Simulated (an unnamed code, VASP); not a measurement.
**One calculation of PbSe, two programs**

Contents of INCAR:

```
PREC = Accurate ; ENCUT = 600
EDIFF = 1E-6 ; ISMEAR = 0
SIGMA = 0.1 ; LREAL = F
LASPH = T ; NELM = 60
ALGO = Normal ; ISIF = 3
LWAVE = F ; LCHARG = F
GGA = PE ; IBRION = 2
NSW = 90 ; EDIFFG = -0.04
```

KPOINTS

```
regular mesh
0
Gamma
  6 6 6
```

Contents of POSCAR:

```
PbSe
1.0
   -1.8473300400      1.8473300400      6.2510692300
    1.8473300400     -1.8473300400      6.2510692300
    1.8473300400      1.8473300400     -6.2510692300
Pb Se
2 2
Direct
    0.5420000000      0.5420000000      0.0000000000
    0.2920000000      0.7920000000      0.5000000000
    0.9580000000      0.9580000000      0.0000000000
    0.7080000000      0.2080000000      0.5000000000
```

Input for the unnamed code:

```yaml
crystal:
  lattice:
    - [-1.84733004, 1.84733004, 6.25106923]
    - [1.84733004, -1.84733004, 6.25106923]
    - [1.84733004, 1.84733004, -6.25106923]
  atoms:
    - { symbol: Pb, position: [0.542, 0.542, 0.0] }
    - { symbol: Pb, position: [0.292, 0.792, 0.5] }
    - { symbol: Se, position: [0.958, 0.958, 0.0] }
    - { symbol: Se, position: [0.708, 0.208, 0.5] }
basis:
  ecutwfc: 420
kpoints:
  mp_grid: { grid: [6, 6, 6] }
hamiltonian:
  xc: pbe
scf:
  occupations: { method: gaussian, width: 0.1 }
  lower_state_search: "off"
output:
  forces: true
  stress: true
  eigenvalues: true
relax:
  adjacent_minimum: "off"
  f_tol: 0.04
  max_steps: 70
  cell: { stress_tol: 0.4 }
```

Alike in both runs: task relaxation of cell and atoms; functional PBE; k mesh 6 × 6 × 6; occupations gaussian, width 0.1 eV; no spin polarisation.

```csv
,VASP,unnamed code
version,VASP 6.6.1,unnamed code
potentials or method,"VASP PAW PBE potentials, release 64 (Pb_d, Se)","scalar-relativistic, plane waves, PAW"
plane-wave cutoff (eV),600,420
valence electrons in the cell,40,60
```

The unnamed code gave:

* gap on the k mesh at the Fermi level, each at its own relaxed structure (eV): 0.68
* relaxed volume (Å³/atom): 30.23
* relaxed length of the cell vector where the two differ most in proportion (Å): 7.965

Problem. Estimate VASP's values.

Solution. gap on the k mesh at the Fermi level, each at its own relaxed structure (eV): 0.68; relaxed volume (Å³/atom): 30.27; relaxed length of the cell vector where the two differ most in proportion (Å): 7.996.

VASP's potentials hold 40 valence electrons a cell and the unnamed code's 60, so a difference there can come from the potentials and not from the codes.

Neither program's run includes spin-orbit coupling. Noted on VASP's run: the volume moved by over 15 %.

Time and hardware:

- unnamed code: 76 s of wall time on 1 thread of an Arm Neoverse V2, started by `dft run input.yaml --threads 1 --pin off --max-ram 2560MiB --backend cpu --events-out ev --progress --plain --runs-dir out`.

Each time is that of a single run on a shared host, so it is rough. The unnamed code's time covers its whole relaxation, of 8 steps. The unnamed code was a development build.
